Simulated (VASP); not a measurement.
Write the native input for VASP 6.6.1 that does the following.

```yaml
Task: relaxation of the atoms
Functional: PBEsol
Potentials_or_basis: VASP PAW PBE potentials, release 64 (W_sv, B)
Cutoff: 520 eV
k_mesh: 3 × 3 × 3
Occupations: gaussian, width 0.1 eV
Spin: no spin polarisation
Dipole_correction: no
Further_INCAR_settings: LREAL = Auto; ALGO = Normal; EDIFF = 1e-06; IBRION = 2; EDIFFG = -0.03; NSW = 80
```

The structure of BW16 (a cell with a defect) lies in POSCAR:

```
BW16
1.0
    6.3200000000      0.0000000000      0.0000000000
    0.0000000000      6.3200000000      0.0000000000
    0.0000000000      0.0000000000      6.3200000000
W B
16 1
Direct
    0.0000000000      0.0000000000      0.0000000000
    0.5000000000      0.0000000000      0.0000000000
    0.0000000000      0.5000000000      0.0000000000
    0.0000000000      0.0000000000      0.5000000000
    0.2500000000      0.2500000000      0.2500000000
    0.5000000000      0.5000000000      0.0000000000
    0.5000000000      0.0000000000      0.5000000000
    0.7500000000      0.2500000000      0.2500000000
    0.0000000000      0.5000000000      0.5000000000
    0.2500000000      0.7500000000      0.2500000000
    0.2500000000      0.2500000000      0.7500000000
    0.5000000000      0.5000000000      0.5000000000
    0.7500000000      0.7500000000      0.2500000000
    0.7500000000      0.2500000000      0.7500000000
    0.2500000000      0.7500000000      0.7500000000
    0.7500000000      0.7500000000      0.7500000000
    0.4920029000      0.3766190000      0.2604253000
```

The input as run:

INCAR

```
ALGO = Normal
EDIFF = 1E-6
EDIFFG = -0.03
ENCUT = 520
GGA = PS
IBRION = 2
ISIF = 2
ISMEAR = 0
KPAR = 4
LASPH = True
LCHARG = False
LREAL = Auto
LWAVE = False
NELM = 80
NSW = 80
PREC = Accurate
SIGMA = 0.1
```

KPOINTS

```
k-points
0
Gamma
  3 3 3
```

Potentials or basis: VASP PAW PBE potentials, release 64 (W_sv, B).

Command:

```bash
$ cat potpaw_PBE.64/W_sv/POTCAR potpaw_PBE.64/B/POTCAR > POTCAR
$ mpirun -np 4 vasp_std > vasp.out
```

Results of the run:

```yaml
Energy_gained_by_relaxing: 375.5 meV/atom
Ionic_steps: 39
Pressure_after_relaxing: 11.3 GPa
Largest_force_after_relaxing: 0.025 eV/Å
Band_gap_on_the_k_mesh: zero (an odd number of electrons rules out a gap without spin polarisation)
```

Caveat: the PAW data sets were made with another functional, which shifts forces and pressure a little; spin-orbit coupling is left out, which moves the levels of the heavy elements.

Wall time 66 min on 4 MPI ranks on Intel(R) Xeon(R) Platinum 8488C (Sapphire Rapids), with other jobs on the host, peak memory 0.54 GiB a rank.
